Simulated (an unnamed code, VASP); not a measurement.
## One calculation of PbSe, two programs

The input INCAR:

```
PREC = Accurate
ENCUT = 520
EDIFF = 1E-7
ISMEAR = -1
SIGMA = 0.01
LREAL = False
LASPH = True
NELM = 150
ALGO = Normal
ISIF = 2
LWAVE = False
LCHARG = False
LNONCOLLINEAR = True
MAGMOM = 0 0 0 0 0 0
LORBIT = 11
LSORBIT = True
GGA_COMPAT = False
LORBMOM = True
GGA = PS
NBANDS = 32
```

File KPOINTS:

```
Automatic mesh
0
Gamma
  12 12 12
```

The input POSCAR:

```
PbSe
1.0
    0.0000000000      3.0514739670      3.0667313369
    3.0514739670      0.0000000000      3.0667313369
    3.0514739670      3.0514739670      0.0000000000
Pb Se
1 1
Direct
    0.0000000000      0.0000000000      0.0000000000
    0.5000000000      0.5000000000      0.5000000000
```

Input for the unnamed code:

```yaml
crystal:
  lattice:
    - [0.0, 3.05147396705, 3.06673133689]
    - [3.05147396705, 0.0, 3.06673133689]
    - [3.05147396705, 3.05147396705, 0.0]
  atoms:
    - { symbol: Pb, position: [0.0, 0.0, 0.0] }
    - { symbol: Se, position: [0.5, 0.5, 0.5] }
kpoints:
  mp_grid: { grid: [12, 12, 12] }
scf:
  occupations: { method: fermi_dirac, width: 0.01 }
  convergence: { dr2_threshold: 1.0e-10 }
hamiltonian:
  xc: pbesol
  pseudopotentials: { kind: all_electron, lapw: { basis_error: 0.0005 } }
magnetization:
  noncollinear: true
  spin_orbit: true
output:
  forces: true
  stress: true
  eigenstates:
    kpoints:
      - [0.0, 0.0, 0.0]
      - [0.0, -0.5, 0.0]
      - [-0.5, 0.0, 0.0]
      - [0.0, 0.0, -0.5]
      - [-0.5, -0.5, -0.5]
      - [0.0, -0.20029925, 0.200299234]
      - [-0.20029925, 0.0, 0.200299234]
      - [-0.20029925, 0.200299234, 0.0]
      - [-0.20029925, -0.400598485, -0.20029925]
      - [-0.20029925, -0.20029925, -0.400598485]
      - [-0.400598485, -0.20029925, -0.20029925]
      - [-0.5, 0.0, -0.5]
      - [0.0, -0.5, -0.5]
      - [-0.5, -0.5, 0.0]
  eigenvalues: true
```

Change from the starting cell: z stretched by +0.5 %, x and y held.

Alike in both runs: task single point; functional PBEsol; k mesh 12 × 12 × 12; occupations fermi-dirac, width 0.01 eV; non-collinear spin, spin-orbit coupling.

|  | VASP | unnamed code |
| --- | --- | --- |
| version | VASP 6.6.1 | unnamed code |
| potentials or method | VASP PAW PBE potentials, release 64 (Pb_d, Se), cutoff 520 eV | all-electron LAPW |

The unnamed code gave:

- pressure (GPa): -0.6
- traceless stress, the component that is largest in VASP (GPa): -0.37

Estimate VASP's values.

pressure (GPa): -0.5; traceless stress, the component that is largest in VASP (GPa): -0.38.

VASP's potentials were made for PBE, not for PBEsol. The unnamed code ran all-electron here, and VASP with PAW potentials.

How long it took:

- unnamed code: 6.0 min of wall time on 1 thread of an Intel Xeon Platinum 8488C (Sapphire Rapids), started by `dft run input.yaml --threads 1 --pin off --max-ram 3072MiB --backend cpu --events-out ev --progress --plain --runs-dir out`.

Each time is that of a single run on a host shared with other jobs, which can slow it. A time includes anything else that the run computed. The unnamed code was a development build. These times show the scale of the cost.
